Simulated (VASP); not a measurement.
A run of VASP 6.6.1 is set up as follows.

The input INCAR:

```
PREC = Accurate ; ENCUT = 520
EDIFF = 1E-6 ; ISMEAR = 0
SIGMA = 0.1 ; LREAL = F
LASPH = T ; NELM = 60
ALGO = Normal ; ISIF = 2
LWAVE = F ; LCHARG = F
GGA = PE ; NBANDS = 8
```

Contents of KPOINTS:

```
Automatic mesh
0
Gamma
  22 22 22
```

POSCAR

```
P
1.0
    2.3945598831      0.0000000000      0.0000000000
    0.0000000000      2.3945598831      0.0000000000
    0.0000000000      0.0000000000      2.3945598831
P
1
Direct
    0.0000000000      0.0000000000      0.0000000000
```

Potentials or basis: VASP PAW PBE potentials, release 64 (P).

Command:

```sh
$ cat potpaw_PBE.64/P/POTCAR > POTCAR
$ mpirun -np 1 vasp_std > vasp.out
```

**Question.** Predict the pressure.

**Answer.** 8.0 GPa.

**Question.** Estimate the band gap on the k mesh.

**Answer.** Zero (an odd number of electrons rules out a gap without spin polarisation).

Caveat: the cell stands under pressure; an odd number of electrons without spin polarisation forces a metal; a magnetic or distorted state may lie lower.

Run time: the PBE single point behind this took 10 s of wall time on one MPI rank of AMD EPYC 9R45 (Zen 5). The host was shared with other jobs, which can slow a run.
